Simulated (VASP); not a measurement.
# Cr (Im-3m) in VASP: single point with LDA

Aim: the single point of Cr with LDA.

Program: VASP 6.6.1. These are calculated values, not measurements. Logs are shortened: lines on timing, memory, paths and dates and some standing lists are left out, and cuts for length are marked.

## (1) The cell of the first run

The structure is cubic, space group Im-3m (No. 229). Conventional cell: a = 2.800 Å, b = 2.800 Å, c = 2.800 Å, α = 90.00°, β = 90.00°, γ = 90.00°. Within 3.2 Å of Cr (site symmetry m-3m) lie 14 Cr at 2.42 to 2.80 Å.

## (2) Single point, LDA

Contents of INCAR:

```
PREC = Accurate ; ENCUT = 500
EDIFF = 1E-6 ; ISMEAR = 0
SIGMA = 0.1 ; LREAL = False
LASPH = True ; NELM = 120
ALGO = Normal ; ISIF = 2
LWAVE = False ; LCHARG = True
LELF = True ; LVHAR = True
NBANDS = 12 ; GGA_COMPAT = False
```

Contents of KPOINTS:

```
regular mesh
0
Gamma
  8 8 8
```

Contents of POSCAR:

```
Cr
1.0
   -1.4000000000      1.4000000000      1.4000000000
    1.4000000000     -1.4000000000      1.4000000000
    1.4000000000      1.4000000000     -1.4000000000
Cr
1
Direct
    0.0000000000      0.0000000000      0.0000000000
```

Potentials or basis: VASP PAW LDA potentials, release 64 (Cr_pv).

Started as:

```bash
> cat potpaw_LDA.64/Cr_pv/POTCAR > POTCAR
> mpirun -np 1 vasp_std > vasp.out
```

OUTCAR:

```text
PREC = Accurate
   ENCUT = 500
   EDIFF = 1E-6
   ISMEAR = 0
   LREAL = False
   LASPH = True
   NELM = 120
   ISIF = 2

 ion  position               nearest neighbor table
   1  0.000  0.000  0.000-

  LATTYP: Found a body centered cubic cell.
 ALAT       =     2.8000000000

  Lattice vectors:

 A1 = (  -1.4000000000,   1.4000000000,   1.4000000000)
 A2 = (   1.4000000000,  -1.4000000000,   1.4000000000)
 A3 = (   1.4000000000,   1.4000000000,  -1.4000000000)

Analysis of symmetry for initial positions (statically):
=====================================================================
 Subroutine PRICEL returns:
 Original cell was already a primitive cell.

 Routine SETGRP: Setting up the symmetry group for a
 body centered cubic supercell.

 Subroutine GETGRP returns: Found 48 space group operations
 (whereof 48 operations were pure point group operations)
 out of a pool of 48 trial point group operations.

The static configuration has the point symmetry O_h .

Analysis of symmetry for dynamics (positions and initial velocities):
=====================================================================
 Subroutine PRICEL returns:
 Original cell was already a primitive cell.

 Routine SETGRP: Setting up the symmetry group for a
 body centered cubic supercell.

 Subroutine GETGRP returns: Found 48 space group operations
 (whereof 48 operations were pure point group operations)
 out of a pool of 48 trial point group operations.

The dynamic configuration has the point symmetry O_h .

 Subroutine INISYM returns: Found 48 space group operations
 (whereof 48 operations are pure point group operations),
 and found     1 'primitive' translations

----------------------------------------------------------------------------------------

                                     Primitive cell

  volume of cell :      10.9760

  direct lattice vectors                    reciprocal lattice vectors
    -1.400000000  1.400000000  1.400000000     0.000000000  0.357142857  0.357142857
     1.400000000 -1.400000000  1.400000000     0.357142857  0.000000000  0.357142857
     1.400000000  1.400000000 -1.400000000     0.357142857  0.357142857  0.000000000

  length of vectors
     2.424871131  2.424871131  2.424871131     0.505076272  0.505076272  0.505076272

  position of ions in fractional coordinates (direct lattice)
     0.000000000  0.000000000  0.000000000

  ion indices of the primitive-cell ions
   primitive index   ion index
[... 81 lines left out ...]
   POTIM  = 0.5000    time-step for ionic-motion
   TEBEG  =    0.0;   TEEND  =   0.0 temperature during run
   PSTRESS=    0.0 pullay stress
   NELECT =      12.0000    total number of electrons
   NUPDOWN=      -1.0000    fix difference up-down
   EMIN   =  10.00;   EMAX   =-10.00  energy-range for DOS
   EFERMI =   0.00;   METHOD = LEGACY
   ISMEAR =     0;   SIGMA  =   0.10  broadening in eV -4-tet -1-fermi 0-gaus
   EFERMI_NEDOS =   21; number of points for ismear=-14 and -15
   IALGO  =     38    algorithm
   IMIX   =      4    mixing-type and parameters
     AMIX     =   0.40;   BMIX     =  1.00
     AMIX_MAG =   1.60;   BMIX_MAG =  1.00
  volume/ion in A,a.u.               =      10.98        74.07
  Fermi-wavevector in a.u.,A,eV,Ry     =   1.686503  3.187029 38.698964  2.844294
  Thomas-Fermi vector in A             =   2.769157
   LORBIT       =      0    0 simple, 1 ext, 2 COOP (PROOUT), +10 PAW based schemes
   GGA     = CA    functional components
   LHFCALC =     F    Hartree Fock is set to
   AEXX    =    0.0000 exact exchange contribution
   IVDW    =     0    specifies the selected vdW correction
   LEPSILON=     F    determine dielectric tensor
   LRPA    =     F    only Hartree local field effects (RPA)
 non-spin polarized calculation
 Gauss-broadening in eV      SIGMA  =   0.10
  energy-cutoff  :      500.00
  volume of cell :       10.98
 maximum number of plane-waves:       321
 NGX is ok and might be reduce to    18

 number of electron      12.0000013 magnetization

 Free energy of the ion-electron system (eV)
  ---------------------------------------------------
  ext. energy  EPLUGINS =         0.00000000
  ---------------------------------------------------
  free energy    TOTEN  =       -10.61971095 eV

  energy without entropy =      -10.61789367  energy(sigma->0) =      -10.61880231

 E-fermi :  11.3851     XC(G=0): -14.3077

 val. band max:       11.3148430539   @ k =   0.3750   0.0000   0.0000
 cond. band min:      11.4841626275   @ k =  -0.2500   0.2500   0.1250
 fundamental gap:      0.1693195736
 Fermi energy:        11.3850517713

 k-point     1 :       0.0000    0.0000    0.0000
  band No.  band energies     occupation
      1     -30.7565      2.00000
      2     -30.7565      2.00000
      3     -30.7565      2.00000
      4       3.5801      2.00000
      5      10.5286      2.00000
      6      10.5286      2.00000
      7      10.5286      2.00000
      8      12.6665      0.00000
      9      12.6665      0.00000
     10      16.8652      0.00000
     11      34.2756      0.00000
     12      34.2756      0.00000
[... 331 lines left out ...]
 k-point    24 :      -0.3750    0.3750    0.2500
  band No.  band energies     occupation
      1     -31.5723      2.00000
      2     -31.2533      2.00000
      3     -31.1556      2.00000
      4       7.9689      2.00000
      5       8.5690      2.00000
      6      11.0964      1.99996
      7      11.7590      0.00000
      8      13.5550      0.00000
      9      16.1558      0.00000
     10      16.8683      0.00000
     11      25.6742      0.00000
     12      28.3553      0.00000

 [... further k-points ...]

------------------------ aborting loop because EDIFF is reached ----------------------------------------

  FORCE on cell =-STRESS in cart. coord.  units (eV):
  Direction    XX          YY          ZZ          XY          YZ          ZX
  --------------------------------------------------------------------------------------
  -------------------------------------------------------------------------------------
  Total       -0.1917093     -0.1917093     -0.1917093     -0.0000000     -0.0000000      0.0000000
  in kB      -27.9839893    -27.9839893    -27.9839893     -0.0000000     -0.0000000      0.0000000
  external PRESSURE =     -27.9839893 kB  Pullay stress =       0.0000000 kB

 VOLUME and BASIS-vectors are now :
 -----------------------------------------------------------------------------
  energy-cutoff  :      500.00
  volume of cell :       10.98
      direct lattice vectors                 reciprocal lattice vectors
    -1.400000000  1.400000000  1.400000000     0.000000000  0.357142857  0.357142857
     1.400000000 -1.400000000  1.400000000     0.357142857  0.000000000  0.357142857
     1.400000000  1.400000000 -1.400000000     0.357142857  0.357142857  0.000000000

 POSITION                                       TOTAL-FORCE (eV/Angst)
 -----------------------------------------------------------------------------------
      0.00000      0.00000      0.00000        -0.000000      0.000000     -0.000000
 -----------------------------------------------------------------------------------
    total drift:                                0.000000      0.000000      0.000000

  FREE ENERGIE OF THE ION-ELECTRON SYSTEM (eV)
  ---------------------------------------------------
  free  energy   TOTEN  =       -10.6197109524 eV

  energy  without entropy=      -10.6178936726  energy(sigma->0) =      -10.61880231
```

stdout:

```text
POSCAR found type information on POSCAR Cr
 POSCAR found :  1 types and       1 ions
 scaLAPACK will be used
 LDA part: xc-table for (Slater(with rela. corr.)+CA(PZ))
 , standard interpolation
 POSCAR, INCAR and KPOINTS ok, starting setup
 FFT: planning ... GRIDC
 FFT: planning ... GRID_SOFT
 FFT: planning ... GRID
 WAVECAR not read
 entering main loop
```

Run time: 6.8 s. Hardware: 1 thread of Intel Xeon 8481C, shared host; peak memory 0.11 GiB.

What came out:

| Quantity | Value |
| --- | --- |
| Free energy | -10.6197 eV |
| Pressure | -2.8 GPa |
| Band gap on the k mesh | zero (bands 6 and 7 overlap by 3.63 eV) |

Levels at points of the mesh, in eV from the Fermi level:
```
           k point  band 2  band 3  band 4  band 5  band 6  band 7  band 8  band 9  band 10  band 11
(0.00, 0.00, 0.00)  -42.14  -42.14   -7.80   -0.86   -0.86   -0.86    1.28    1.28     5.48    22.89
(0.50, 0.00, 0.00)  -42.49  -42.15   -4.56   -2.52    1.31    1.50    1.65    3.20     5.48    10.72
(0.50, 0.50, 0.50)  -42.89  -42.89   -4.54   -4.54    2.78    2.78    2.78    5.48    11.24    11.24
```

Caveat: the k points lie up to 0.40 Å⁻¹ apart, too coarse for converged energies and pressures of a metal; an empty level that is flat over the whole mesh can mark a ghost state of the potentials, or a narrow d or f band; the run has no spin polarisation. Spin polarisation is off, so any magnetic state and its effect on volume and gap are missing.

The gap in the log of VASP goes by the Fermi energy; the results here count the filled bands.